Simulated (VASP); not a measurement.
# AlGa2As3 (Immm) in VASP: single point with PBE

Aim: the single point of AlGa2As3 with PBE.

Everything below comes from runs of VASP 6.6.1. Logs are shortened: lines on timing, memory, paths and dates and some standing lists are left out, and cuts for length are marked.

**1. The cell of the first run**

It takes space group Immm (No. 71, orthorhombic). Conventional cell: a = 3.811 Å, b = 7.595 Å, c = 9.444 Å, α = 90.00°, β = 90.00°, γ = 90.00°. Within 3.5 Å of Al (site symmetry mmm) lie 4 As at 2.64 Å and 4 Ga at 2.80 Å. Within 3.5 Å of Ga (site symmetry mm2) lie 3 As at 2.68 to 2.74 Å and 2 Al at 2.80 Å. Within 3.5 Å of As (site symmetry m2m) lie 2 Al at 2.64 Å and 2 Ga at 2.74 Å and 2 As at 2.75 Å. Within 3.5 Å of As (site symmetry mmm) lie 2 Ga at 2.68 Å and 4 As at 2.75 Å.

The cell was generated, and may not be a known phase.

**2. Single point, PBE**

The input, INCAR:

```
PREC = Accurate ; ENCUT = 520
EDIFF = 1E-7 ; ISMEAR = 0
SIGMA = 0.1 ; LREAL = False
LASPH = True ; NELM = 60
ALGO = Normal ; ISIF = 2
LWAVE = False ; LCHARG = False
GGA = PE ; NBANDS = 31
```

The input, KPOINTS:

```
Automatic mesh
0
Gamma
  12 12 12
```

The input, POSCAR:

```
AlGa2As3
1.0
   -1.9053011048      3.7977340646      4.7220657746
    1.9053011048     -3.7977340646      4.7220657746
    1.9053011048      3.7977340646     -4.7220657746
Al Ga As
1 2 3
Direct
    0.0000000000      0.5000000000      0.5000000000
    0.2165815167      0.2165815167      0.0000000000
    0.7834184833      0.7834184833      0.0000000000
    0.2397414985      0.0000000000      0.2397414985
    0.7602585015      0.0000000000      0.7602585015
    0.5000000000      0.5000000000      0.0000000000
```

Potentials or basis: VASP PAW PBE potentials, release 64 (Al, Ga_d, As).

Started as:

```bash
$ cat potpaw_PBE.64/Al/POTCAR potpaw_PBE.64/Ga_d/POTCAR potpaw_PBE.64/As/POTCAR > POTCAR
$ mpirun -np 1 vasp_std > vasp.out
```

OUTCAR:

```text
PREC = Accurate
   ENCUT = 520
   EDIFF = 1E-7
   ISMEAR = 0
   LREAL = False
   LASPH = True
   NELM = 60
   ISIF = 2
   GGA = PE

 ion  position               nearest neighbor table
   1  0.000  0.500  0.500-   4 2.64   5 2.64   4 2.64   5 2.64   2 2.80   3 2.80   3 2.80   2 2.80

   2  0.217  0.217  0.000-   6 2.68   4 2.74   5 2.74   1 2.80   1 2.80
   3  0.783  0.783  0.000-   6 2.68   5 2.74   4 2.74   1 2.80   1 2.80
   4  0.240  0.000  0.240-   1 2.64   1 2.64   2 2.74   3 2.74   6 2.75   6 2.75
   5  0.760  0.000  0.760-   1 2.64   1 2.64   3 2.74   2 2.74   6 2.75   6 2.75
   6  0.500  0.500  0.000-   2 2.68   3 2.68   4 2.75   5 2.75   5 2.75   4 2.75

  LATTYP: Found a body centered orthorhombic cell.
 ALAT       =     3.8106022096
 B/A-ratio  =     1.9932461358
 C/A-ratio  =     2.4783829510

  Lattice vectors:

 A1 = (  -1.9053011048,   3.7977340646,   4.7220657746)
 A2 = (   1.9053011048,  -3.7977340646,   4.7220657746)
 A3 = (   1.9053011048,   3.7977340646,  -4.7220657746)

Analysis of symmetry for initial positions (statically):
=====================================================================
 Subroutine PRICEL returns:
 Original cell was already a primitive cell.

 Routine SETGRP: Setting up the symmetry group for a
 body centered orthorhombic supercell.

 Subroutine GETGRP returns: Found  8 space group operations
 (whereof  8 operations were pure point group operations)
 out of a pool of  8 trial point group operations.

The static configuration has the point symmetry D_2h.

Analysis of symmetry for dynamics (positions and initial velocities):
=====================================================================
 Subroutine PRICEL returns:
 Original cell was already a primitive cell.

 Routine SETGRP: Setting up the symmetry group for a
 body centered orthorhombic supercell.

 Subroutine GETGRP returns: Found  8 space group operations
 (whereof  8 operations were pure point group operations)
 out of a pool of  8 trial point group operations.

The dynamic configuration has the point symmetry D_2h.

 Subroutine INISYM returns: Found  8 space group operations
 (whereof  8 operations are pure point group operations),
 and found     1 'primitive' translations

----------------------------------------------------------------------------------------

                                     Primitive cell

  volume of cell :     136.6722

  direct lattice vectors                    reciprocal lattice vectors
[... 93 lines left out ...]
   ENCUT  =  520.0 eV  38.22 Ry    6.18 a.u.  11.81 11.81 11.81*2*pi/ulx,y,z
   NELM   =     60;   NELMIN=  2; NELMDL= -5     # of ELM steps
   EDIFF  = 0.1E-06   stopping-criterion for ELM
   LREAL  =      F    real-space projection
   EDIFFG = 0.1E-05   stopping-criterion for IOM
   NSW    =      0    number of steps for IOM
   IBRION =     -1    ionic relax: 0-MD 1-quasi-New 2-CG
   NFREE  =      0    steps in history (QN), initial steepest desc. (CG)
   ISIF   =      2    stress and relaxation
   ISYM   =      2    0-nonsym 1-usesym 2-fastsym
   POTIM  = 0.5000    time-step for ionic-motion
   TEBEG  =    0.0;   TEEND  =   0.0 temperature during run
   PSTRESS=    0.0 pullay stress
   NELECT =      44.0000    total number of electrons
   NUPDOWN=      -1.0000    fix difference up-down
   EMIN   =  10.00;   EMAX   =-10.00  energy-range for DOS
   EFERMI =   0.00;   METHOD = LEGACY
   ISMEAR =     0;   SIGMA  =   0.10  broadening in eV -4-tet -1-fermi 0-gaus
   EFERMI_NEDOS =   21; number of points for ismear=-14 and -15
   IALGO  =     38    algorithm
   IMIX   =      4    mixing-type and parameters
     AMIX     =   0.40;   BMIX     =  1.00
     AMIX_MAG =   1.60;   BMIX_MAG =  1.00
  volume/ion in A,a.u.               =      22.78       153.72
  Fermi-wavevector in a.u.,A,eV,Ry     =   1.122016  2.120303 17.128641  1.258920
  Thomas-Fermi vector in A             =   2.258673
   LORBIT       =      0    0 simple, 1 ext, 2 COOP (PROOUT), +10 PAW based schemes
   GGA     = PE    functional components
   LHFCALC =     F    Hartree Fock is set to
   AEXX    =    0.0000 exact exchange contribution
   IVDW    =     0    specifies the selected vdW correction
   LEPSILON=     F    determine dielectric tensor
   LRPA    =     F    only Hartree local field effects (RPA)
 non-spin polarized calculation
 Gauss-broadening in eV      SIGMA  =   0.10
  energy-cutoff  :      520.00
  volume of cell :      136.67
 maximum number of plane-waves:      3707
   NGX = 23   NGY = 23   NGZ = 23

 number of electron      43.9999996 magnetization

 Free energy of the ion-electron system (eV)
  ---------------------------------------------------
  ext. energy  EPLUGINS =         0.00000000
  ---------------------------------------------------
  free energy    TOTEN  =       -22.77038423 eV

  energy without entropy =      -22.75863237  energy(sigma->0) =      -22.76450830

 E-fermi :   4.4229     XC(G=0):  -9.5714

 val. band max:        4.4209565775   @ k =  -0.1667  -0.4167   0.0833
 cond. band min:       4.4285866690   @ k =   0.2500   0.3333   0.0000
 fundamental gap:      0.0076300915
 Fermi energy:         4.4229305271

 k-point     1 :       0.0000    0.0000    0.0000
  band No.  band energies     occupation
      1     -10.5505      2.00000
      2     -10.5249      2.00000
      3     -10.4880      2.00000
      4     -10.4840      2.00000
      5     -10.4756      2.00000
      6     -10.4714      2.00000
[... 805 lines left out ...]
     30       9.3809      0.00000
     31       9.4796      0.00000

 [... further k-points ...]
[... 5 lines left out ...]
  --------------------------------------------------------------------------------------
  -------------------------------------------------------------------------------------
  Total        0.0771233      0.1089661      0.1104683      0.0000000      0.0000000      0.0000000
  in kB        0.9040995      1.2773849      1.2949946      0.0000000      0.0000000      0.0000000
  external PRESSURE =       1.1588264 kB  Pullay stress =       0.0000000 kB

 VOLUME and BASIS-vectors are now :
 -----------------------------------------------------------------------------
  energy-cutoff  :      520.00
  volume of cell :      136.67
      direct lattice vectors                 reciprocal lattice vectors
    -1.905301105  3.797734065  4.722065775     0.000000000  0.131657455  0.105885861
     1.905301105 -3.797734065  4.722065775     0.262425713  0.000000000  0.105885861
     1.905301105  3.797734065 -4.722065775     0.262425713  0.131657455  0.000000000

 POSITION                                       TOTAL-FORCE (eV/Angst)
 -----------------------------------------------------------------------------------
      1.90530      0.00000      0.00000         0.000000      0.000000      0.000000
      0.00000      0.00000      2.04542         0.000000      0.000000      0.002646
      0.00000      0.00000      7.39871        -0.000000      0.000000     -0.002646
      0.00000      1.82095      0.00000         0.000000      0.012999      0.000000
      0.00000      5.77452      0.00000        -0.000000     -0.012999      0.000000
      0.00000      0.00000      4.72207         0.000000      0.000000      0.000000
 -----------------------------------------------------------------------------------
    total drift:                                0.000000      0.000000      0.000000

  FREE ENERGIE OF THE ION-ELECTRON SYSTEM (eV)
  ---------------------------------------------------
  free  energy   TOTEN  =       -22.7703842300 eV

  energy  without entropy=      -22.7586323695  energy(sigma->0) =      -22.76450830
```

OSZICAR:

```text
N       E                     dE             d eps       ncg     rms          rms(c)
DAV:   1     0.307572320907E+03    0.30757E+03   -0.19435E+04 18188   0.174E+03
DAV:   2     0.171832459811E+02   -0.29039E+03   -0.27795E+03 18855   0.449E+02
DAV:   3    -0.213989180463E+02   -0.38582E+02   -0.37329E+02 21064   0.121E+02
DAV:   4    -0.230600373608E+02   -0.16611E+01   -0.16456E+01 21551   0.260E+01
DAV:   5    -0.231023416943E+02   -0.42304E-01   -0.42257E-01 21337   0.394E+00    0.430E+00
DAV:   6    -0.227904902435E+02    0.31185E+00   -0.67474E-01 22709   0.650E+00    0.242E+00
DAV:   7    -0.227697118222E+02    0.20778E-01   -0.23307E-01 20430   0.211E+00    0.102E+00
DAV:   8    -0.227699597283E+02   -0.24791E-03   -0.23330E-02 21409   0.117E+00    0.283E-01
DAV:   9    -0.227702848449E+02   -0.32512E-03   -0.28171E-03 21393   0.372E-01    0.954E-02
DAV:  10    -0.227703421433E+02   -0.57298E-04   -0.51828E-04 20649   0.139E-01    0.478E-02
DAV:  11    -0.227703815209E+02   -0.39378E-04   -0.91167E-05 22975   0.485E-02    0.154E-02
DAV:  12    -0.227703833045E+02   -0.17836E-05   -0.35327E-05 20463   0.261E-02    0.613E-03
DAV:  13    -0.227703841332E+02   -0.82871E-06   -0.35716E-06 19954   0.134E-02    0.212E-03
DAV:  14    -0.227703842300E+02   -0.96821E-07   -0.34487E-07 18828   0.388E-03
   1 F= -.22770384E+02 E0= -.22764508E+02  d E =-.117519E-01
```

Wall time 33 min (1 thread of Intel Xeon 8259CL, shared host); peak memory 1.1 GiB.

What came out:

```yaml
Free_energy: -22.7704 eV
Pressure: 0.1 GPa
Largest_force: 0.013 eV/Å
Band_gap_on_the_k_mesh: zero (bands 22 and 23 overlap by 1.99 eV)
```

Forces on the atoms (eV/Å):
```
Al   0.000  0.000  0.000
Ga   0.000  0.000  0.003
Ga   0.000  0.000 -0.003
As   0.000  0.013  0.000
As   0.000 -0.013  0.000
As   0.000  0.000  0.000
```

Levels at points of the mesh, in eV from the Fermi level:
```tsv
k point	band 20	band 21	band 22	band 23	band 24	band 25
(0.00, 0.00, 0.00)	-2.59	-0.62	-0.08	1.52	1.58	2.09
(0.50, 0.00, 0.00)	-1.00	-0.66	-0.55	0.47	1.06	2.02
(0.00, 0.50, 0.00)	-1.67	-0.97	-0.41	-0.24	0.62	0.79
(0.50, 0.50, 0.00)	-2.72	-2.59	-1.71	-1.08	1.21	1.69
(0.50, 0.50, 0.50)	-1.84	-0.54	0.45	0.46	1.10	1.57
```
